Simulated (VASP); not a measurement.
# PdS2 in VASP: single point with HSE06

Aim: the single point of PdS2 with HSE06.

Everything below comes from runs of VASP 6.6.1. Logs are shortened: lines on timing, memory, paths and dates and some standing lists are left out, and cuts for length are marked.

## 1. The cell of the first run

The cell holds a slab with vacuum, 3 atoms: a = 3.513 Å, b = 3.526 Å, c = 29.741 Å, α = 90.00°, β = 90.00°, γ = 119.88°.

## 2. Single point, HSE06 (uniaxial y strain +0.5%)

Input file POSCAR:

```
PdS2
1.0
    3.5132982761      0.0000000000      0.0000000000
   -1.7566491380      3.0578185860      0.0000000000
    0.0000000000      0.0000000000     29.7412674448
Pd S
1 2
Direct
    0.0000000000      0.0000000000      0.3026098339
    0.3328462129      0.6656924259      0.3446513168
    0.6671537871      0.3343075741      0.2605683510
```

Input file INCAR.step1:

```
SYSTEM = PdS2
ALGO = Normal ; DIPOL = 0.5 0.5 0.303
EDIFF = 1E-5 ; ENCUT = 400
GGA = PE ; GGA_COMPAT = .False.
IDIPOL = 3 ; ISIF = 2
ISMEAR = 0 ; LASPH = .True.
LCHARG = .False. ; LDIPOL = .True.
LREAL = .False. ; LWAVE = .True.
NBANDS = 18 ; NELM = 120
NELMDL = -8 ; PREC = Accurate
SIGMA = 0.01
```

Input file INCAR.step2:

```
SYSTEM = PdS2
ALGO = Normal ; DIPOL = 0.5 0.5 0.303
EDIFF = 1E-6 ; ENCUT = 400
GGA = PE ; GGA_COMPAT = .False.
HFSCREEN = 0.2079 ; IDIPOL = 3
ISIF = 2 ; ISMEAR = 0
ISTART = 1 ; LASPH = .True.
LCHARG = .False. ; LDIPOL = .True.
LHFCALC = .True. ; LREAL = .False.
LWAVE = .False. ; NBANDS = 18
NELM = 120 ; PREC = Accurate
PRECFOCK = Normal ; SIGMA = 0.01
```

Input file KPOINTS:

```
k-points
0
Gamma
  6 6 1
  0 0 0
```

Potentials or basis: VASP PAW PBE potentials, release 64 (Pd, S).

Command:

```bash
$ cat potpaw_PBE.64/Pd/POTCAR potpaw_PBE.64/S/POTCAR > POTCAR
$ cp INCAR.step1 INCAR
$ mpirun -np 1 vasp_std > vasp.out
$ cp INCAR.step2 INCAR
$ mpirun -np 1 vasp_std > vasp.out
```

OUTCAR:

```text
SYSTEM = PdS2
   EDIFF = 1E-6
   ENCUT = 400
   GGA = PE
   HFSCREEN = 0.2079
   ISIF = 2
   ISMEAR = 0
   ISTART = 1
   LASPH = .True.
   LHFCALC = .True.
   LREAL = .False.
   NELM = 120
   PREC = Accurate
   PRECFOCK = Normal

 ion  position               nearest neighbor table
   1  0.000  0.000  0.303-   2 2.39   3 2.39   3 2.39   2 2.39   3 2.39   2 2.39
   2  0.333  0.666  0.345-   1 2.39   1 2.39   1 2.39
   3  0.667  0.334  0.261-   1 2.39   1 2.39   1 2.39

  LATTYP: Found a base centered orthorhombic cell.
 ALAT       =     3.5132982761
 B/A-ratio  =     1.7407110616
 C/A-ratio  =     8.4653408585

  Lattice vectors:

 A1 = (   1.7566491380,  -3.0578185860,   0.0000000000)
 A2 = (   1.7566491381,   3.0578185860,   0.0000000000)
 A3 = (   0.0000000000,   0.0000000000,  29.7412674448)

Analysis of symmetry for initial positions (statically):
=====================================================================
 Subroutine PRICEL returns:
 Original cell was already a primitive cell.

 Routine SETGRP: Setting up the symmetry group for a
 base centered orthorhombic supercell.

 Subroutine GETGRP returns: Found  4 space group operations
 (whereof  2 operations were pure point group operations)
 out of a pool of  8 trial point group operations.

The static configuration has the point symmetry C_1h.
 The point group associated with its full space group is C_2h.

Analysis of symmetry for dynamics (positions and initial velocities):
=====================================================================
 Subroutine PRICEL returns:
 Original cell was already a primitive cell.

 Routine SETGRP: Setting up the symmetry group for a
 base centered orthorhombic supercell.

 Subroutine GETGRP returns: Found  4 space group operations
 (whereof  2 operations were pure point group operations)
 out of a pool of  8 trial point group operations.

The dynamic configuration has the point symmetry C_1h.
 The point group associated with its full space group is C_2h.

 Subroutine INISYM returns: Found  4 space group operations
 (whereof  2 operations are pure point group operations),
 and found     1 'primitive' translations

[... 93 lines left out ...]
   TEBEG  =    0.0;   TEEND  =   0.0 temperature during run
   PSTRESS=    0.0 pullay stress
   NELECT =      22.0000    total number of electrons
   NUPDOWN=      -1.0000    fix difference up-down
   EMIN   =  10.00;   EMAX   =-10.00  energy-range for DOS
   EFERMI =   0.00;   METHOD = LEGACY
   ISMEAR =     0;   SIGMA  =   0.01  broadening in eV -4-tet -1-fermi 0-gaus
   EFERMI_NEDOS =   21; number of points for ismear=-14 and -15
   IALGO  =     38    algorithm
   IMIX   =      1    mixing-type and parameters
     AMIX     =   0.40;   BMIX     =  1.00
     AMIX_MAG =   1.60;   BMIX_MAG =  1.00
  volume/ion in A,a.u.               =     106.50       718.72
  Fermi-wavevector in a.u.,A,eV,Ry     =   0.670997  1.268000  6.125839  0.450236
  Thomas-Fermi vector in A             =   1.746683
   LORBIT       =      0    0 simple, 1 ext, 2 COOP (PROOUT), +10 PAW based schemes
   GGA     = PE    functional components
   LHFCALC =     T    Hartree Fock is set to
   PRECFOCK=normal    Normal, Fast or Accurate (Low or Medium for compatibility)
   ENCUT4O =  -1.0   cutoff for four orbital integrals eV
   NKREDX  =     1    reduce k-point grid by
   NKREDY  =     1    reduce k-point grid by
   NKREDZ  =     1    reduce k-point grid by
   AEXX    =    0.2500 exact exchange contribution
   HFSCREEN=    0.2079 screening length (either q_TF or 0.3 A-1)
   HFSCREENC=   0.2079 screening length for correlation (either q_TF or 0.3 A-1)
   ENCUTFOCK=  -1.0 apply spherical cutoff to Coloumb kernel
   IVDW    =     0    specifies the selected vdW correction
   LEPSILON=     F    determine dielectric tensor
   LRPA    =     F    only Hartree local field effects (RPA)
 non-spin polarized calculation
 Gauss-broadening in eV      SIGMA  =   0.01
  energy-cutoff  :      400.00
  volume of cell :      319.51
 maximum number of plane-waves:      5840
  NGX = 18; NGY = 18; NGZ =160

 number of electron      21.9999999 magnetization

 dipolmoment           0.000000      0.000000      0.000022 electrons x Angstroem

 Free energy of the ion-electron system (eV)
  ---------------------------------------------------
  ext. energy  EPLUGINS =         0.00000000
  ---------------------------------------------------
  free energy    TOTEN  =       -16.97165561 eV

  energy without entropy =      -16.97165561  energy(sigma->0) =      -16.97165561

 E-fermi :  -4.6779     XC(G=0):  -1.8087

 val. band max:       -4.7306417280   @ k =   0.0000   0.0000   0.0000
 cond. band min:      -2.7063667138   @ k =   0.0000   0.1667   0.0000
 fundamental gap:      2.0242750142
 Fermi energy:        -4.6779278513

 k-point     1 :       0.0000    0.0000    0.0000
  band No.  band energies     occupation
      1     -19.7926      2.00000
      2     -17.8140      2.00000
      3     -10.6846      2.00000
      4     -10.6498      2.00000
      5     -10.6318      2.00000
      6      -8.7821      2.00000
[... 250 lines left out ...]
      5      -9.4860      2.00000
      6      -8.8377      2.00000
[... 10 lines left out ...]
     17       4.8555      0.00000
     18       5.6308      0.00000

------------------------ aborting loop because EDIFF is reached ----------------------------------------

 vacuum level on the upper side and lower side of the slab       (xc-potential included)        -0.012        -0.014

  FORCE on cell =-STRESS in cart. coord.  units (eV):
  Direction    XX          YY          ZZ          XY          YZ          ZX
  --------------------------------------------------------------------------------------
  -------------------------------------------------------------------------------------
  Total       -1.0966395     -1.2944139     -0.9063826     -0.0000000     -0.0063675     -0.0000000
  in kB       -5.4990573     -6.4907897     -4.5450212     -0.0000000     -0.0319298     -0.0000000
  external PRESSURE =      -5.5116227 kB  Pullay stress =       0.0000000 kB

 VOLUME and BASIS-vectors are now :
 -----------------------------------------------------------------------------
  energy-cutoff  :      400.00
  volume of cell :      319.51
      direct lattice vectors                 reciprocal lattice vectors
     3.513298276  0.000000000  0.000000000     0.284632821  0.163515260  0.000000000
    -1.756649138  3.057818586  0.000000000     0.000000000  0.327030519  0.000000000
     0.000000000  0.000000000 29.741267445     0.000000000  0.000000000  0.033623315

 POSITION                                       TOTAL-FORCE (eV/Angst)
 -----------------------------------------------------------------------------------
      0.00000      0.00000      9.00000         0.000000     -0.000000      0.000000
     -0.00000      2.03557     10.25037        -0.000000     -0.002661     -0.329154
      1.75665      1.02225      7.74963         0.000000      0.002661      0.329154
 -----------------------------------------------------------------------------------
    total drift:                                0.000000      0.000011      0.000503

  FREE ENERGIE OF THE ION-ELECTRON SYSTEM (eV)
  ---------------------------------------------------
  free  energy   TOTEN  =       -16.9716556129 eV

  energy  without entropy=      -16.9716556129  energy(sigma->0) =      -16.97165561

 vacuum level on the upper side and lower side of the slab         2.017         2.016
```

Run time: 40 min. Hardware: 1 thread of Intel Xeon 8259CL, shared host; peak memory 0.48 GiB.

What came out:

| Item | Value |
| --- | --- |
| Free energy | -16.9717 eV |
| Largest force | 0.329 eV/Å |
| Band gap on the k mesh | 2.02 eV (least direct gap 2.23 eV) |

Forces in eV/Å, atoms in the order of the input:
```
Pd   0.000  0.000  0.000
S    0.000 -0.003 -0.329
S    0.000  0.003  0.329
```

Caveat: the cell differs from its parent crystal (uniaxial y strain +0.5%); the PAW data sets were made with another functional, which shifts forces and pressure a little.
